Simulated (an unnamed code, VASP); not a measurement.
# One calculation of KNb, two programs

```xyz
2
Lattice="0.0000 3.0837 3.0837 3.0837 0.0000 3.0837 3.0837 3.0837 0.0000" Properties=species:S:1:pos:R:3 pbc="T T T"
K     0.0000    0.0000    0.0000
Nb    4.6256    4.6256    4.6256
```

Alike in both runs: task single point; functional PBE; k mesh 6 × 6 × 6; occupations gaussian, width 0.1 eV; no spin polarisation.

|  | VASP | unnamed code |
| --- | --- | --- |
| version | VASP 6.6.1 | unnamed code |
| potentials or method | VASP PAW PBE potentials, release 64 (K_sv, Nb_sv) | scalar-relativistic, plane waves, PAW |
| plane-wave cutoff (eV) | 520 | 420 |
| valence electrons in the cell | 22 | 22 |

|  | VASP | unnamed code | unnamed code less VASP |
| --- | --- | --- | --- |
| gap on the k mesh at the Fermi level (eV) | none | none | - |
| pressure (GPa) | 0.6 | 0.3 | -0.25 |

A gap of «none» marks a metal or a gap that the smearing closes.

Cost of the runs:

- unnamed code: 1.5 s of wall time on 1 thread of an Intel Xeon Platinum 8488C (Sapphire Rapids), started by `dft run input.yaml --threads 1 --pin off --max-ram 2560MiB --backend cpu --events-out ev --progress --plain --runs-dir out`.

Each time is that of a single run on a shared host, so it is rough. A run may also have computed things that aren't shown. The unnamed code was a development build.
